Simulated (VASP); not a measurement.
# CoO (Pm-3m) in VASP: notebook, part 2 of 2

VASP 6.6.1. Earlier steps stand in the parts before.

**4. Relaxation of cell and atoms, r2SCAN**

File POSCAR:

```
CoO
1.0
    2.6514650000      0.0000000000      0.0000000000
    0.0000000000      2.6514650000      0.0000000000
    0.0000000000      0.0000000000      2.6514650000
Co O
1 1
Direct
    0.0000000000      0.0000000000      0.0000000000
    0.5000000000      0.5000000000      0.5000000000
```

File INCAR.step1:

```
  ALGO = Normal
  EDIFF = 1E-5
  EDIFFG = -0.005
  ENCUT = 660
  GGA = PE
  GGA_COMPAT = F
  IBRION = 2
  ISIF = 3
  ISMEAR = -1
  LASPH = T
  LCHARG = F
  LREAL = F
  LWAVE = T
  NELM = 120
  NELMIN = 4
  NSW = 100
  PREC = Accurate
  SIGMA = 0.0175
```

File INCAR.step2:

```
  ALGO = Normal
  EDIFF = 1E-7
  EDIFFG = -0.1
  ENCUT = 660
  GGA_COMPAT = F
  IBRION = 2
  ISIF = 3
  ISMEAR = -1
  ISTART = 1
  LASPH = T
  LCHARG = F
  LMIXTAU = T
  LREAL = F
  LWAVE = F
  METAGGA = R2SCAN
  NELM = 120
  NELMIN = 4
  NSW = 60
  PREC = Accurate
  SIGMA = 0.0175
```

File KPOINTS:

```
k-points
0
Gamma
  7 7 7
```

Launch:

```sh
$ cat potpaw_PBE.64/Co/POTCAR potpaw_PBE.64/O/POTCAR > POTCAR
$ cp INCAR.step1 INCAR
$ mpirun -np 1 vasp_std > vasp.out
$ cp INCAR.step2 INCAR
$ mpirun -np 1 vasp_std > vasp.out
```

Wall time 1.8 min (1 thread of Intel Xeon 8481C, shared host); peak memory 0.16 GiB.

The run converged. Its results:

```yaml
Free_energy: -18.9362 eV
Relaxed_volume: 8.09 Å³/atom
Relaxed_cell: a = 2.529 Å, b = 2.529 Å, c = 2.529 Å, α = 90.00°, β = 90.00°, γ = 90.00°
Space_group_after_relaxing_to_0.1_Å: Pm-3m (No. 221)
Energy_gained_by_relaxing: 121.3 meV/atom
Ionic_steps: 3
Pressure_after_relaxing: -0.4 GPa
Band_gap_on_the_k_mesh: zero (an odd number of electrons rules out a gap without spin polarisation)
```

The path:
```csv
step,energy change (eV),largest force (eV/Å),pressure (GPa),volume (Å³)
1,0.0000,0.0000,-27.36,18.64
2,-0.1052,0.0000,32.40,14.67
3,-0.2426,0.0000,-0.42,16.18
```

Final structure:
```
Co O
1.0
     2.52948    0.00000    0.00000
     0.00000    2.52948    0.00000
     0.00000    0.00000    2.52948
Co O
1 1
Direct
  0.00000 0.00000 0.00000
  0.50000 0.50000 0.50000
```

Levels at points of the mesh, in eV from the Fermi level:
| k point | band 5 | band 6 | band 7 | band 8 | band 9 | band 10 | band 11 |
| --- | --- | --- | --- | --- | --- | --- | --- |
| (0.00, 0.00, 0.00) | -3.31 | -3.31 | -0.36 | -0.36 | -0.36 | 2.32 | 17.34 |

Caveat: the PAW data sets were made with another functional, which shifts forces and pressure a little; an odd number of electrons without spin polarisation forces a metal; a magnetic or distorted state may lie lower; the run has no spin polarisation; semilocal functionals often make such compounds metallic where correlation or magnetic order opens a gap, which also shifts bond lengths. With open d or f shells a metallic result of r2SCAN can be an artefact of self-interaction; +U or a hybrid may open a gap.

**5. Relaxation of cell and atoms, r2SCAN**

POSCAR is that of step 4.

File INCAR.step1:

```
ALGO     = Normal         # electronic algorithm
EDIFF    = 1E-5           # SCF threshold, eV
EDIFFG   = -0.005         # ionic threshold
ENCUT    = 660            # plane-wave cutoff, eV
GGA      = PE             # functional
GGA_COMPAT= False        
IBRION   = 2              # ionic algorithm
ISIF     = 3              # what is computed and relaxed
ISMEAR   = -1             # smearing method
LASPH    = True           # aspherical terms in the spheres
LCHARG   = False          # write CHGCAR
LREAL    = False          # projectors in reciprocal space
LWAVE    = True           # write WAVECAR
NELM     = 120            # most SCF steps
NELMIN   = 4            
NSW      = 100            # ionic steps
PREC     = Accurate       # precision mode
SIGMA    = 0.0175         # smearing width, eV
```

File INCAR.step2:

```
ALGO     = Normal         # electronic algorithm
EDIFF    = 1E-7           # SCF threshold, eV
EDIFFG   = -0.01          # ionic threshold
ENCUT    = 660            # plane-wave cutoff, eV
GGA_COMPAT= False        
IBRION   = 2              # ionic algorithm
ISIF     = 3              # what is computed and relaxed
ISMEAR   = -1             # smearing method
ISTART   = 1            
LASPH    = True           # aspherical terms in the spheres
LCHARG   = False          # write CHGCAR
LMIXTAU  = True         
LREAL    = False          # projectors in reciprocal space
LWAVE    = False          # write WAVECAR
METAGGA  = R2SCAN         # meta-GGA
NELM     = 120            # most SCF steps
NELMIN   = 4            
NSW      = 60             # ionic steps
PREC     = Accurate       # precision mode
SIGMA    = 0.0175         # smearing width, eV
```

KPOINTS is that of step 4.

Potentials or basis: VASP PAW PBE potentials, release 64 (Co, O).

Launch:

```sh
$ cat potpaw_PBE.64/Co/POTCAR potpaw_PBE.64/O/POTCAR > POTCAR
$ cp INCAR.step1 INCAR
$ mpirun -np 1 vasp_std > vasp.out
$ cp INCAR.step2 INCAR
$ mpirun -np 1 vasp_std > vasp.out
```

OUTCAR:

```text
EDIFF = 1E-7
   EDIFFG = -0.01
   ENCUT = 660
   IBRION = 2
   ISIF = 3
   ISMEAR = -1
   ISTART = 1
   LASPH = True
   LREAL = False
   METAGGA = R2SCAN
   NELM = 120
   NELMIN = 4
   NSW = 60
   PREC = Accurate

 ion  position               nearest neighbor table
   1  0.000  0.000  0.000-   2 2.30   2 2.30   2 2.30   2 2.30   2 2.30   2 2.30   2 2.30   2 2.30

   2  0.500  0.500  0.500-   1 2.30   1 2.30   1 2.30   1 2.30   1 2.30   1 2.30   1 2.30   1 2.30

  LATTYP: Found a simple cubic cell.
 ALAT       =     2.6514650000

  Lattice vectors:

 A1 = (   2.6514650000,   0.0000000000,   0.0000000000)
 A2 = (   0.0000000000,   2.6514650000,   0.0000000000)
 A3 = (   0.0000000000,   0.0000000000,   2.6514650000)

Analysis of symmetry for initial positions (statically):
=====================================================================
 Subroutine PRICEL returns:
 Original cell was already a primitive cell.

 Routine SETGRP: Setting up the symmetry group for a
 simple cubic supercell.

 Subroutine GETGRP returns: Found 48 space group operations
 (whereof 48 operations were pure point group operations)
 out of a pool of 48 trial point group operations.

The static configuration has the point symmetry O_h .

Analysis of symmetry for dynamics (positions and initial velocities):
=====================================================================
 Subroutine PRICEL returns:
 Original cell was already a primitive cell.

 Routine SETGRP: Setting up the symmetry group for a
 simple cubic supercell.

 Subroutine GETGRP returns: Found 48 space group operations
 (whereof 48 operations were pure point group operations)
 out of a pool of 48 trial point group operations.

The dynamic configuration has the point symmetry O_h .

 Subroutine INISYM returns: Found 48 space group operations
 (whereof 48 operations are pure point group operations),
 and found     1 'primitive' translations

----------------------------------------------------------------------------------------

                                     Primitive cell

  volume of cell :      18.6405

  direct lattice vectors                    reciprocal lattice vectors
     2.651465000  0.000000000  0.000000000     0.377149991  0.000000000  0.000000000
     0.000000000  2.651465000  0.000000000     0.000000000  0.377149991  0.000000000
     0.000000000  0.000000000  2.651465000     0.000000000  0.000000000  0.377149991
[... 119 lines left out ...]

 number of electron      14.9999997 magnetization

 Free energy of the ion-electron system (eV)
  ---------------------------------------------------
  ext. energy  EPLUGINS =         0.00000000
  ---------------------------------------------------
  free energy    TOTEN  =       -18.69361909 eV

  energy without entropy =      -18.68673997  energy(sigma->0) =      -18.69017953

------------------------ aborting loop because EDIFF is reached ----------------------------------------

  FORCE on cell =-STRESS in cart. coord.  units (eV):
  Direction    XX          YY          ZZ          XY          YZ          ZX
  --------------------------------------------------------------------------------------
  -------------------------------------------------------------------------------------
  Total       -3.1826222     -3.1826222     -3.1826222      0.0000000      0.0000000      0.0000000
  in kB     -273.5507879   -273.5507879   -273.5507879      0.0000000      0.0000000      0.0000000
  external PRESSURE =    -273.5507879 kB  Pullay stress =       0.0000000 kB
[... 23 lines left out ...]
--------------------------------------- Ionic step        2  -------------------------------------------

 number of electron      15.0000002 magnetization

 E-fermi :  11.6375     XC(G=0): -15.1392

 val. band max:       11.6299926722   @ k =   0.2857   0.1429   0.0000
 cond. band min:      11.6757973561   @ k =   0.4286   0.2857   0.1429
 fundamental gap:      0.0458046840
 Fermi energy:        11.6375003334

 k-point     1 :       0.0000    0.0000    0.0000
  band No.  band energies     occupation
      1     -12.0348      2.00000
      2       7.6997      2.00000
      3       7.6997      2.00000
      4       7.6997      2.00000
      5       7.7400      2.00000
      6       7.7400      2.00000
      7      11.1819      2.00000
      8      11.1819      2.00000
      9      11.1819      2.00000
     10      14.7721      0.00000
     11      29.5871      0.00000
[... 407 lines left out ...]
--------------------------------------- Ionic step        6  -------------------------------------------

 number of electron      14.9999995 magnetization

 Free energy of the ion-electron system (eV)
  ---------------------------------------------------
  ext. energy  EPLUGINS =         0.00000000
  ---------------------------------------------------
  free energy    TOTEN  =       -18.93627517 eV

  energy without entropy =      -18.93170099  energy(sigma->0) =      -18.93398808

 E-fermi :   9.9160     XC(G=0): -14.4516

 val. band max:        9.8927438816   @ k =   0.4286   0.4286   0.4286
 cond. band min:       9.9581715717   @ k =   0.4286   0.2857   0.1429
 fundamental gap:      0.0654276901
 Fermi energy:         9.9159793592

 k-point     1 :       0.0000    0.0000    0.0000
  band No.  band energies     occupation
      1     -12.6240      2.00000
      2       6.4487      2.00000
      3       6.4487      2.00000
      4       6.4487      2.00000
      5       6.6018      2.00000
      6       6.6018      2.00000
      7       9.5536      2.00000
      8       9.5536      2.00000
      9       9.5536      2.00000
     10      12.2444      0.00000
     11      27.2660      0.00000
[... 293 lines left out ...]
  FREE ENERGIE OF THE ION-ELECTRON SYSTEM (eV)
  ---------------------------------------------------
  free  energy   TOTEN  =       -18.9362751697 eV

  energy  without entropy=      -18.9317009932  energy(sigma->0) =      -18.93398808

 reached required accuracy - stopping structural energy minimisation
```

OSZICAR.step1:

```text
N       E                     dE             d eps       ncg     rms          rms(c)
DAV:   1     0.916039455020E+02    0.91604E+02   -0.85576E+03   456   0.193E+03
DAV:   2    -0.601016116619E+01   -0.97614E+02   -0.87694E+02   443   0.316E+02
DAV:   3    -0.141834033420E+02   -0.81732E+01   -0.75836E+01   494   0.101E+02
DAV:   4    -0.143507973330E+02   -0.16739E+00   -0.16460E+00   461   0.142E+01
[... 66 lines left out ...]
       N       E                     dE             d eps       ncg     rms          rms(c)
DAV:   1    -0.118759054479E+02   -0.82672E-05   -0.16116E-04   443   0.222E-01    0.199E-02
DAV:   2    -0.118759006021E+02    0.48458E-05   -0.33502E-05   380   0.122E-01    0.141E-02
DAV:   3    -0.118758993659E+02    0.12362E-05   -0.13421E-05   220   0.811E-02    0.100E-02
DAV:   4    -0.118758982450E+02    0.11209E-05   -0.34100E-06   220   0.375E-02
   8 F= -.11875898E+02 E0= -.11873823E+02  d E =-.280226E-04
```

Wall time 1.8 min (1 thread of Intel Xeon 8481C, shared host); peak memory 0.16 GiB.

Results:

| Property | Result |
| --- | --- |
| Free energy | -18.9363 eV |
| Relaxed volume | 8.08 Å³/atom |
| Relaxed cell | a = 2.528 Å, b = 2.528 Å, c = 2.528 Å, α = 90.00°, β = 90.00°, γ = 90.00° |
| Space group after relaxing (to 0.1 Å) | Pm-3m (No. 221) |
| Energy gained by relaxing | 121.3 meV/atom |
| Ionic steps | 6 |
| Pressure after relaxing | 0.0 GPa |
| Band gap on the k mesh | zero (an odd number of electrons rules out a gap without spin polarisation) |

The path:
```
step  energy change (eV)  largest force (eV/Å)  pressure (GPa)  volume (Å³)
   1              0.0000                0.0000          -27.36        18.64
   2             -0.1052                0.0000           32.40        14.67
   3             -0.2426                0.0000           -0.42        16.18
   4             -0.2426                0.0000            0.35        16.14
   5             -0.2426                0.0000           -0.31        16.18
   6             -0.2427                0.0000            0.01        16.16
```

Final structure:
```
Co O
1.0
     2.52819    0.00000    0.00000
     0.00000    2.52819    0.00000
     0.00000    0.00000    2.52819
Co O
1 1
Direct
  0.00000 0.00000 0.00000
  0.50000 0.50000 0.50000
```

Caveat: the PAW data sets were made with another functional, which shifts forces and pressure a little; an odd number of electrons without spin polarisation forces a metal; a magnetic or distorted state may lie lower; the run has no spin polarisation; semilocal functionals often make such compounds metallic where correlation or magnetic order opens a gap, which also shifts bond lengths. Spin polarisation is off, so any magnetic state and its effect on volume and gap are missing.

**6. Single point, r2SCAN**

This run uses another cell than the first one, of 8.06 Å³/atom.

File POSCAR:

```
CoO
1.0
    2.5257835524      0.0000000000      0.0000000000
    0.0000000000      2.5257835524      0.0000000000
    0.0000000000      0.0000000000      2.5257835524
Co O
1 1
Direct
    0.0000000000      0.0000000000      0.0000000000
    0.5000000000      0.5000000000      0.5000000000
```

File INCAR.step1:

```
SYSTEM = CoO
ALGO = Normal
EDIFF = 1E-5
ENCUT = 660
GGA = PE
GGA_COMPAT = .FALSE.
ISMEAR = -1
LASPH = .TRUE.
LCHARG = .FALSE.
LREAL = .FALSE.
LWAVE = .TRUE.
NBANDS = 14
NELM = 120
PREC = Accurate
SIGMA = 0.0175
```

File INCAR.step2:

```
SYSTEM = CoO
ALGO = Normal
EDIFF = 1E-6
ENCUT = 660
GGA_COMPAT = .FALSE.
ISIF = 2
ISMEAR = -1
ISTART = 1
LASPH = .TRUE.
LCHARG = .FALSE.
LMIXTAU = .TRUE.
LREAL = .FALSE.
LWAVE = .FALSE.
METAGGA = R2SCAN
NBANDS = 14
NELM = 120
PREC = Accurate
SIGMA = 0.0175
```

File KPOINTS:

```
k-points
0
G
  7 7 7
  0 0 0
```

Potentials or basis: VASP PAW PBE potentials, release 64 (Co, O).

Launch:

```sh
$ cat potpaw_PBE.64/Co/POTCAR potpaw_PBE.64/O/POTCAR > POTCAR
$ cp INCAR.step1 INCAR
$ mpirun -np 1 vasp_std > vasp.out
$ cp INCAR.step2 INCAR
$ mpirun -np 1 vasp_std > vasp.out
```

OUTCAR:

```text
SYSTEM = CoO
   EDIFF = 1E-6
   ENCUT = 660
   ISIF = 2
   ISMEAR = -1
   ISTART = 1
   LASPH = .TRUE.
   LREAL = .FALSE.
   METAGGA = R2SCAN
   NELM = 120
   PREC = Accurate

 ion  position               nearest neighbor table
   1  0.000  0.000  0.000-   2 2.19   2 2.19   2 2.19   2 2.19   2 2.19   2 2.19   2 2.19   2 2.19

   2  0.500  0.500  0.500-   1 2.19   1 2.19   1 2.19   1 2.19   1 2.19   1 2.19   1 2.19   1 2.19

  LATTYP: Found a simple cubic cell.
 ALAT       =     2.5257835524

  Lattice vectors:

[... 521 lines left out ...]

  FORCE on cell =-STRESS in cart. coord.  units (eV):
  Direction    XX          YY          ZZ          XY          YZ          ZX
  --------------------------------------------------------------------------------------
  -------------------------------------------------------------------------------------
  Total        0.0549856      0.0549856      0.0549856     -0.0000000     -0.0000000      0.0000000
  in kB        5.4672787      5.4672787      5.4672787     -0.0000000     -0.0000000      0.0000000
  external PRESSURE =       5.4672787 kB  Pullay stress =       0.0000000 kB

 VOLUME and BASIS-vectors are now :
 -----------------------------------------------------------------------------
  energy-cutoff  :      660.00
  volume of cell :       16.11
      direct lattice vectors                 reciprocal lattice vectors
     2.525783552  0.000000000  0.000000000     0.395916744  0.000000000  0.000000000
     0.000000000  2.525783552  0.000000000     0.000000000  0.395916744  0.000000000
     0.000000000  0.000000000  2.525783552     0.000000000  0.000000000  0.395916744

 POSITION                                       TOTAL-FORCE (eV/Angst)
 -----------------------------------------------------------------------------------
      0.00000      0.00000      0.00000         0.000000      0.000000      0.000000
      1.26289      1.26289      1.26289         0.000000      0.000000      0.000000
 -----------------------------------------------------------------------------------
    total drift:                                0.000000      0.000000     -0.000000

  FREE ENERGIE OF THE ION-ELECTRON SYSTEM (eV)
  ---------------------------------------------------
  free  energy   TOTEN  =       -18.9299287380 eV

  energy  without entropy=      -18.9253692799  energy(sigma->0) =      -18.92764901
```

OUTCAR.step1:

```text
SYSTEM = CoO
   EDIFF = 1E-5
   ENCUT = 660
   GGA = PE
   ISMEAR = -1
   LASPH = .TRUE.
   LREAL = .FALSE.
[... 554 lines left out ...]
      0.00000      0.00000      0.00000         0.000000      0.000000      0.000000
      1.26289      1.26289      1.26289         0.000000      0.000000      0.000000
 -----------------------------------------------------------------------------------
    total drift:                                0.000000      0.000000     -0.000000

  FREE ENERGIE OF THE ION-ELECTRON SYSTEM (eV)
  ---------------------------------------------------
  free  energy   TOTEN  =       -11.8561230308 eV

  energy  without entropy=      -11.8520794062  energy(sigma->0) =      -11.85410122
```

It took 42 s on 1 thread of Intel Xeon (Emerald Rapids), shared host; peak memory 0.14 GiB.

Results:

```yaml
Free_energy: -18.9299 eV
Pressure: 0.5 GPa
Band_gap_on_the_k_mesh: zero (an odd number of electrons rules out a gap without spin polarisation)
```

Levels at points of the mesh, in eV from the Fermi level:
| k point | band 6 | band 7 | band 8 | band 9 | band 10 | band 11 |
| --- | --- | --- | --- | --- | --- | --- |
| (0.00, 0.00, 0.00) | -3.33 | -0.36 | -0.36 | -0.36 | 2.35 | 17.37 |

Caveat: the PAW data sets were made with another functional, which shifts forces and pressure a little; an odd number of electrons without spin polarisation forces a metal; a magnetic or distorted state may lie lower; the run has no spin polarisation; semilocal functionals often make such compounds metallic where correlation or magnetic order opens a gap, which also shifts bond lengths. With open d or f shells a metallic result of r2SCAN can be an artefact of self-interaction; +U or a hybrid may open a gap.

The gap in the log of VASP goes by the Fermi energy; the results here count the filled bands.